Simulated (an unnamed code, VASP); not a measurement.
## HfS2 in VASP and in the unnamed code

```xyz
3
Lattice="3.6397 0.0000 0.0000 -1.8198 3.1520 0.0000 0.0000 0.0000 6.0556" Properties=species:S:1:pos:R:3 pbc="T T T"
Hf    0.0000    0.0000    0.0000
S     1.8198    1.0507    4.6262
S     0.0000    2.1014    1.4294
```

Alike in both runs: task relaxation of the atoms; functional PBEsol; dispersion D3(BJ); k mesh 12 × 12 × 6; occupations gaussian, width 0.02 eV; no spin polarisation.

```csv
,VASP,unnamed code
version,VASP 6.6.1,unnamed code
potentials or method,"VASP PAW PBE potentials, release 64 (Hf_pv, S)","scalar-relativistic, plane waves, PAW"
plane-wave cutoff (eV),450,420
valence electrons in the cell,22,38
```

|  | VASP | unnamed code | unnamed code less VASP |
| --- | --- | --- | --- |
| gap on the k mesh at the Fermi level, each at its own relaxed structure (eV) | 1.13 | 1.10 | -0.026 |

VASP's potentials were made for PBE, not for PBEsol. VASP's potentials hold 22 valence electrons a cell and the unnamed code's 38, so a difference there can come from the potentials and not from the codes. The unnamed code's warnings: stress scf threshold loose.

Spin-orbit coupling is off throughout.

Run times:

|  | VASP | unnamed code |
| --- | --- | --- |
| wall time | not given | 15 s |
| run on | 1 core | 1 thread |
| processor | Intel Xeon 8259CL | Arm Neoverse V2 |
| launch command | `mpirun -np 1 vasp_std > vasp.out` | `dft run input.yaml --threads 1 --pin off --max-ram 2560MiB --backend cpu --events-out ev --progress --plain --runs-dir out` |

Each run was timed once on a shared host, so it is rough. The unnamed code's time covers its whole relaxation, of 2 steps. The unnamed code was a development build.
